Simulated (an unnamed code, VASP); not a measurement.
Two plane-wave programs on InWS3

```
In W S
1.0
     4.26343    0.00000    0.00000
    -2.13172    3.69224    0.00000
     0.00000    0.00000    7.31895
In W S
1 1 3
Direct
  0.00000 0.00000 0.00000
  0.00000 0.00000 0.50000
  0.50000 0.00000 0.00000
  0.00000 0.50000 0.00000
  0.50000 0.50000 0.00000
```

Alike in both runs: task relaxation of cell and atoms; functional PBE; k mesh 6 × 6 × 4; occupations gaussian, width 0.1 eV; collinear spin.

```csv
,VASP,unnamed code
version,VASP 6.6.1,unnamed code
potentials or method,"VASP PAW PBE potentials, release 64 (In_d, W_sv, S), cutoff 500 eV","scalar-relativistic, plane waves, PAW"
valence electrons in the cell,45,45
```

The unnamed code gave:

```
gap on the k mesh at the Fermi level, each at its own relaxed structure (eV) : none
net moment per atom (μB)                                                     : 0.88
size of the moment on the site where the two differ most (μB)                : 2.94
relaxed volume (Å³/atom)                                                     : 29.51
relaxed length of the cell vector where the two differ most in proportion (Å)              : 5.525
```

Problem. What did VASP give for the same quantities?

Solution. gap on the k mesh at the Fermi level, each at its own relaxed structure (eV): none; net moment per atom (μB): 0.88; size of the moment on the site where the two differ most (μB): 3.18; relaxed volume (Å³/atom): 29.38; relaxed length of the cell vector where the two differ most in proportion (Å): 5.515.

Site moments also hang on the region over which each program counts them. A gap of «none» marks a metal or a gap that the smearing closes. The unnamed code's warnings: no starting moments.

Neither program's run includes spin-orbit coupling. Noted on VASP's run: the volume moved by over 15 %.

Cost of the runs:

- unnamed code: 5.0 min of wall time on 1 thread of an Intel Xeon at 2.5 GHz (Skylake/Cascade Lake), started by `dft run input.yaml --threads 1 --pin off --max-ram 2560MiB --backend cpu --events-out ev --progress --plain --runs-dir out`.

Each time is that of a single run on a shared host, so it is rough. The unnamed code's time covers its whole relaxation, of 12 steps. The unnamed code was a development build.
